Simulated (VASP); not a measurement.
# SiNi2 (P6_3/mmc) in VASP: a series of runs

SiNi2 is run at these levels: PBEsol; tasks: single point, relaxation of cell and atoms.

All numbers are computed with VASP 6.6.1; they aren't measurements. Logs are shortened: lines on timing, memory, paths and dates and some standing lists are left out, and cuts for length are marked.

## 1. The cell of the first run

Symmetry: P6_3/mmc, No. 194, hexagonal system. Conventional cell: a = 3.868 Å, b = 3.868 Å, c = 4.916 Å, α = 90.00°, β = 90.00°, γ = 120.00°. Ni (site symmetry -6m2) has 5 Si at 2.23 to 2.46 Å and 6 Ni at 2.55 Å within 3.0 Å. Within 3.2 Å of Ni (site symmetry -3m) lie 8 Ni at 2.46 to 2.55 Å and 6 Si at 2.55 Å. Si (site symmetry -6m2) has 11 Ni at 2.23 to 2.55 Å within 3.0 Å.

## 2. Single point, PBEsol

Input file INCAR:

```
SYSTEM = SiNi2
  PREC = Accurate
  ENCUT = 520
  EDIFF = 1E-7
  ISMEAR = 0
  SIGMA = 0.1
  LREAL = .False.
  LASPH = .True.
  NELM = 100
  ALGO = Fast
  ISIF = 2
  LWAVE = .False.
  LCHARG = .False.
  GGA = PS
  NBANDS = 33
```

Input file KPOINTS:

```
regular mesh
0
Gamma
  12 12 8
  0 0 0
```

Input file POSCAR:

```
SiNi2
1.0
    3.8684937673      0.0000000000      0.0000000000
   -1.9342468836      3.3502138768      0.0000000000
    0.0000000000      0.0000000000      4.9163649101
Ni Si
4 2
Direct
    0.6666666667      0.3333333333      0.2500000000
    0.3333333333      0.6666666667      0.7500000000
    0.0000000000      0.0000000000      0.0000000000
    0.0000000000      0.0000000000      0.5000000000
    0.6666666667      0.3333333333      0.7500000000
    0.3333333333      0.6666666667      0.2500000000
```

Potentials or basis: VASP PAW PBE potentials, release 64 (Ni, Si).

Started as:

```
cat potpaw_PBE.64/Ni/POTCAR potpaw_PBE.64/Si/POTCAR > POTCAR
mpirun -np 1 vasp_std > vasp.out
```

OUTCAR:

```text
SYSTEM = SiNi2
   PREC = Accurate
   ENCUT = 520
   EDIFF = 1E-7
   ISMEAR = 0
   LREAL = .False.
   LASPH = .True.
   NELM = 100
   ISIF = 2
   GGA = PS

 ion  position               nearest neighbor table
   1  0.667  0.333  0.250-   6 2.23   6 2.23   6 2.23   5 2.46   5 2.46   3 2.55   4 2.55   3 2.55
                             4 2.55   3 2.55   4 2.55
   2  0.333  0.667  0.750-   5 2.23   5 2.23   5 2.23   6 2.46   6 2.46   3 2.55   4 2.55   4 2.55
                             3 2.55   4 2.55   3 2.55
   3  0.000  0.000  0.000-   4 2.46   4 2.46   1 2.55   5 2.55   6 2.55   2 2.55   2 2.55   6 2.55
                             1 2.55   5 2.55   1 2.55   5 2.55   2 2.55   6 2.55
   4  0.000  0.000  0.500-   3 2.46   3 2.46   1 2.55   5 2.55   6 2.55   2 2.55   2 2.55   6 2.55
                             1 2.55   5 2.55   1 2.55   5 2.55   2 2.55   6 2.55
   5  0.667  0.333  0.750-   2 2.23   2 2.23   2 2.23   1 2.46   1 2.46   3 2.55   4 2.55   3 2.55
                             4 2.55   3 2.55   4 2.55
   6  0.333  0.667  0.250-   1 2.23   1 2.23   1 2.23   2 2.46   2 2.46   3 2.55   4 2.55   4 2.55
                             3 2.55   4 2.55   3 2.55

  LATTYP: Found a hexagonal cell.
 ALAT       =     3.8684937673
 C/A-ratio  =     1.2708731630

  Lattice vectors:

 A1 = (   3.8684937673,   0.0000000000,   0.0000000000)
 A2 = (  -1.9342468836,   3.3502138768,   0.0000000000)
 A3 = (   0.0000000000,   0.0000000000,   4.9163649101)

Analysis of symmetry for initial positions (statically):
=====================================================================
 Subroutine PRICEL returns:
 Original cell was already a primitive cell.

 Routine SETGRP: Setting up the symmetry group for a
 hexagonal supercell.

 Subroutine GETGRP returns: Found 24 space group operations
 (whereof 12 operations were pure point group operations)
 out of a pool of 24 trial point group operations.

The static configuration has the point symmetry D_3d.
 The point group associated with its full space group is D_6h.

Analysis of symmetry for dynamics (positions and initial velocities):
=====================================================================
 Subroutine PRICEL returns:
 Original cell was already a primitive cell.

 Routine SETGRP: Setting up the symmetry group for a
 hexagonal supercell.

 Subroutine GETGRP returns: Found 24 space group operations
 (whereof 12 operations were pure point group operations)
 out of a pool of 24 trial point group operations.

[... 113 lines left out ...]
   IBRION =     -1    ionic relax: 0-MD 1-quasi-New 2-CG
   NFREE  =      0    steps in history (QN), initial steepest desc. (CG)
   ISIF   =      2    stress and relaxation
   ISYM   =      2    0-nonsym 1-usesym 2-fastsym
   POTIM  = 0.5000    time-step for ionic-motion
   TEBEG  =    0.0;   TEEND  =   0.0 temperature during run
   PSTRESS=    0.0 pullay stress
   NELECT =      48.0000    total number of electrons
   NUPDOWN=      -1.0000    fix difference up-down
   EMIN   =  10.00;   EMAX   =-10.00  energy-range for DOS
   EFERMI =   0.00;   METHOD = LEGACY
   ISMEAR =     0;   SIGMA  =   0.10  broadening in eV -4-tet -1-fermi 0-gaus
   EFERMI_NEDOS =   21; number of points for ismear=-14 and -15
   IALGO  =     68    algorithm
   IMIX   =      4    mixing-type and parameters
     AMIX     =   0.40;   BMIX     =  1.00
     AMIX_MAG =   1.60;   BMIX_MAG =  1.00
  volume/ion in A,a.u.               =      10.62        71.66
  Fermi-wavevector in a.u.,A,eV,Ry     =   1.489598  2.814932 30.189995  2.218902
  Thomas-Fermi vector in A             =   2.602486
   LORBIT       =      0    0 simple, 1 ext, 2 COOP (PROOUT), +10 PAW based schemes
   GGA     = PS    functional components
   LHFCALC =     F    Hartree Fock is set to
   AEXX    =    0.0000 exact exchange contribution
   IVDW    =     0    specifies the selected vdW correction
   LEPSILON=     F    determine dielectric tensor
   LRPA    =     F    only Hartree local field effects (RPA)
 non-spin polarized calculation
 RMM-DIIS sequential band-by-band and
 Gauss-broadening in eV      SIGMA  =   0.10
  energy-cutoff  :      520.00
  volume of cell :       63.72
 maximum number of plane-waves:      1740
 NGX is ok and might be reduce to    30
   NGX = 15   NGY = 15   NGZ = 19

 number of electron      47.9999978 magnetization

 Free energy of the ion-electron system (eV)
  ---------------------------------------------------
  ext. energy  EPLUGINS =         0.00000000
  ---------------------------------------------------
  free energy    TOTEN  =       -39.56027401 eV

  energy without entropy =      -39.54299524  energy(sigma->0) =      -39.55163462

 E-fermi :  11.4066     XC(G=0): -13.2183

 val. band max:       11.3932340880   @ k =   0.2500   0.0833   0.2500
 cond. band min:      11.4069338543   @ k =   0.3333   0.0000   0.2500
 fundamental gap:      0.0136997664
 Fermi energy:        11.4066351210

 k-point     1 :       0.0000    0.0000    0.0000
  band No.  band energies     occupation
      1      -1.3965      2.00000
      2       3.1221      2.00000
      3       4.8117      2.00000
      4       6.1983      2.00000
      5       6.1983      2.00000
      6       7.3700      2.00000
[... 853 lines left out ...]
     32      18.7098      0.00000
     33      19.8271      0.00000

 [... further k-points ...]

------------------------ aborting loop because EDIFF is reached ----------------------------------------

  FORCE on cell =-STRESS in cart. coord.  units (eV):
  Direction    XX          YY          ZZ          XY          YZ          ZX
  --------------------------------------------------------------------------------------
  -------------------------------------------------------------------------------------
  Total        0.1056458      0.1056458      0.0189551      0.0000000      0.0000000     -0.0000000
  in kB        2.6564670      2.6564670      0.4766273      0.0000000      0.0000000     -0.0000000
  external PRESSURE =       1.9298538 kB  Pullay stress =       0.0000000 kB

 VOLUME and BASIS-vectors are now :
 -----------------------------------------------------------------------------
  energy-cutoff  :      520.00
  volume of cell :       63.72
      direct lattice vectors                 reciprocal lattice vectors
     3.868493767  0.000000000  0.000000000     0.258498542  0.149244203  0.000000000
    -1.934246884  3.350213877  0.000000000     0.000000000  0.298488406  0.000000000
     0.000000000  0.000000000  4.916364910     0.000000000  0.000000000  0.203402314

 POSITION                                       TOTAL-FORCE (eV/Angst)
 -----------------------------------------------------------------------------------
      1.93425      1.11674      1.22909        -0.000000     -0.000000      0.000000
     -0.00000      2.23348      3.68727         0.000000      0.000000      0.000000
      0.00000      0.00000      0.00000         0.000000      0.000000      0.000000
      0.00000      0.00000      2.45818         0.000000      0.000000      0.000000
      1.93425      1.11674      3.68727        -0.000000      0.000000      0.000000
     -0.00000      2.23348      1.22909         0.000000     -0.000000      0.000000
 -----------------------------------------------------------------------------------
    total drift:                                0.000000     -0.000000      0.000000

  FREE ENERGIE OF THE ION-ELECTRON SYSTEM (eV)
  ---------------------------------------------------
  free  energy   TOTEN  =       -39.5602740112 eV

  energy  without entropy=      -39.5429952381  energy(sigma->0) =      -39.55163462
```

Run time: 5.7 min. Hardware: 1 thread of Intel Xeon 8259CL, shared host; peak memory 0.29 GiB.

What came out:

```yaml
Free_energy: -39.5603 eV
Pressure: 0.2 GPa
Band_gap_on_the_k_mesh: zero (bands 24 and 25 overlap by 3.38 eV)
```

Stress tensor (GPa, compression positive):
```
0.27 0.00 0.00
0.00 0.27 0.00
0.00 0.00 0.05
```

Levels at points of the mesh, in eV from the Fermi level:
```csv
k point,band 21,band 22,band 23,band 24,band 25,band 26,band 27,band 28
"(0.00, 0.00, 0.00)",-0.65,-0.65,0.13,2.75,2.75,2.75,2.88,2.88
"(0.50, 0.00, 0.00)",-1.37,-1.25,-1.04,-0.71,-0.57,1.22,1.86,3.01
"(0.00, 0.00, 0.50)",-1.28,-1.28,2.23,2.23,3.33,3.33,3.33,3.33
"(0.50, 0.00, 0.50)",-1.30,-1.30,-0.93,-0.93,0.97,0.97,2.95,2.95
```

Caveat: the PAW data sets were made with another functional, which shifts forces and pressure a little. Spin polarisation is off, so any magnetic state and its effect on volume and gap are missing.

## 3. Relaxation of cell and atoms, PBEsol

This run uses another cell than the first one, of 10.87 Å³/atom.

Input file INCAR:

```
ALGO = Fast
EDIFF = 1E-6
EDIFFG = -0.01
ENCUT = 600
GGA = PS
IBRION = 2
ISIF = 3
ISMEAR = 0
LASPH = T
LCHARG = F
LREAL = F
LWAVE = F
NELM = 80
NSW = 80
PREC = Accurate
SIGMA = 0.1
```

Input file KPOINTS:

```
k-points
0
Gamma
  12 12 8
```

POSCAR: that of step 2 with these lines changed.

```diff
@@ -2,5 +2,5 @@
 1.0
-    3.8684937673      0.0000000000      0.0000000000
-   -1.9342468836      3.3502138768      0.0000000000
-    0.0000000000      0.0000000000      4.9163649101
+    3.9072750054      0.0000000000      0.0000000000
+   -1.9536375027      3.3837994142      0.0000000000
+    0.0000000000      0.0000000000      4.9323998920
 Ni Si
```

Potentials or basis: VASP PAW PBE potentials, release 64 (Ni, Si).

Started as:

```
cat potpaw_PBE.64/Ni/POTCAR potpaw_PBE.64/Si/POTCAR > POTCAR
mpirun -np 1 vasp_std > vasp.out
```

OUTCAR:

```text
EDIFF = 1E-6
   EDIFFG = -0.01
   ENCUT = 600
   GGA = PS
   IBRION = 2
   ISIF = 3
   ISMEAR = 0
   LASPH = T
   LREAL = F
   NELM = 80
   NSW = 80
   PREC = Accurate

 ion  position               nearest neighbor table
   1  0.667  0.333  0.250-   6 2.26   6 2.26   6 2.26   5 2.47   5 2.47   3 2.57   4 2.57   3 2.57
                             4 2.57   3 2.57   4 2.57
   2  0.333  0.667  0.750-   5 2.26   5 2.26   5 2.26   6 2.47   6 2.47   3 2.57   4 2.57   4 2.57
                             3 2.57   4 2.57   3 2.57
   3  0.000  0.000  0.000-   4 2.47   4 2.47   1 2.57   5 2.57   6 2.57   2 2.57   2 2.57   6 2.57
                             1 2.57   5 2.57   1 2.57   5 2.57   2 2.57   6 2.57
   4  0.000  0.000  0.500-   3 2.47   3 2.47   1 2.57   5 2.57   6 2.57   2 2.57   2 2.57   6 2.57
                             1 2.57   5 2.57   1 2.57   5 2.57   2 2.57   6 2.57
   5  0.667  0.333  0.750-   2 2.26   2 2.26   2 2.26   1 2.47   1 2.47   3 2.57   4 2.57   3 2.57
                             4 2.57   3 2.57   4 2.57
[... 410 lines left out ...]
 E-fermi :  11.3899     XC(G=0): -13.2126

 val. band max:       11.3896452936   @ k =   0.3333   0.3333   0.2500
 cond. band min:      11.4081964088   @ k =   0.1667   0.0000   0.0000
 fundamental gap:      0.0185511152
 Fermi energy:        11.3899421657

 k-point     1 :       0.0000    0.0000    0.0000
  band No.  band energies     occupation
      1      -1.4043      2.00000
      2       3.1152      2.00000
      3       4.8052      2.00000
      4       6.1887      2.00000
      5       6.1887      2.00000
      6       7.3597      2.00000
[... 733 lines left out ...]
     27      14.0986      0.00000
     28      14.6212      0.00000

 [... further k-points ...]

------------------------ aborting loop because EDIFF is reached ----------------------------------------

  FORCE on cell =-STRESS in cart. coord.  units (eV):
  Direction    XX          YY          ZZ          XY          YZ          ZX
  --------------------------------------------------------------------------------------
  -------------------------------------------------------------------------------------
  Total       -0.0515919     -0.0515919     -0.0295498      0.0000000     -0.0000000      0.0000000
  in kB       -1.2958945     -1.2958945     -0.7422379      0.0000000     -0.0000000      0.0000000
  external PRESSURE =      -1.1113423 kB  Pullay stress =       0.0000000 kB
[... 21 lines left out ...]
  FREE ENERGIE OF THE ION-ELECTRON SYSTEM (eV)
  ---------------------------------------------------
  free  energy   TOTEN  =       -39.5605180975 eV

  energy  without entropy=      -39.5432209074  energy(sigma->0) =      -39.55186950

 reached required accuracy - stopping structural energy minimisation
```

CONTCAR:

```text
SiNi2
   1.00000000000000
     3.8709866813801961    0.0000000000000000    0.0000000000000000
    -1.9354933406900980    3.3523728037394340   -0.0000000000000000
    -0.0000000000000000    0.0000000000000000    4.9152845309089566
  Ni              Si
     4     2
Direct
     0.6666666667000030    0.3333333332999970    0.2500000000000000
     0.3333333332999970    0.6666666667000030    0.7500000000000000
     0.0000000000000000    0.0000000000000000    0.0000000000000000
     0.0000000000000000    0.0000000000000000    0.5000000000000000
     0.6666666667000030    0.3333333332999970    0.7500000000000000
     0.3333333332999970    0.6666666667000030    0.2500000000000000

  0.00000000E+00  0.00000000E+00  0.00000000E+00
  0.00000000E+00  0.00000000E+00  0.00000000E+00
  0.00000000E+00  0.00000000E+00  0.00000000E+00
  0.00000000E+00  0.00000000E+00  0.00000000E+00
  0.00000000E+00  0.00000000E+00  0.00000000E+00
  0.00000000E+00  0.00000000E+00  0.00000000E+00
```

Run time: 14 min. Hardware: 1 thread of Intel Xeon 8259CL, shared host; peak memory 0.33 GiB.

Results:

```yaml
Free_energy: -39.5605 eV
Relaxed_volume: 10.63 Å³/atom
Relaxed_cell: a = 3.871 Å, b = 3.871 Å, c = 4.915 Å, α = 90.00°, β = 90.00°, γ = 120.00°
Space_group_after_relaxing_to_0.1_Å: P6_3/mmc (No. 194)
Energy_gained_by_relaxing: 4.2 meV/atom
Ionic_steps: 6
Pressure_after_relaxing: -0.1 GPa
Band_gap_on_the_k_mesh: zero (bands 24 and 25 overlap by 3.37 eV)
```

Step by step:
```csv
step,energy change (eV),largest force (eV/Å),pressure (GPa),volume (Å³)
1,0.0000,0.0000,-5.07,65.21
2,0.0106,0.0000,6.78,62.02
3,-0.0250,0.0000,0.08,63.73
4,-0.0250,0.0000,-0.11,63.76
5,-0.0252,0.0000,-0.15,63.78
6,-0.0252,0.0000,-0.11,63.79
```

Final structure:
```cif
data_structure
_symmetry_space_group_name_H-M 'P 1'
_symmetry_Int_Tables_number 1
_cell_length_a 3.8710
_cell_length_b 3.8710
_cell_length_c 4.9153
_cell_angle_alpha 90.000
_cell_angle_beta 90.000
_cell_angle_gamma 120.000
_cell_volume 63.79
loop_
_atom_site_label
_atom_site_type_symbol
_atom_site_fract_x
_atom_site_fract_y
_atom_site_fract_z
_atom_site_occupancy
Ni1 Ni 0.66667 0.33333 0.25000 1
Ni2 Ni 0.33333 0.66667 0.75000 1
Ni3 Ni 0.00000 0.00000 0.00000 1
Ni4 Ni 0.00000 0.00000 0.50000 1
Si1 Si 0.66667 0.33333 0.75000 1
Si2 Si 0.33333 0.66667 0.25000 1
```

Caveat: the PAW data sets were made with another functional, which shifts forces and pressure a little. Spin polarisation is off, so any magnetic state and its effect on volume and gap are missing.
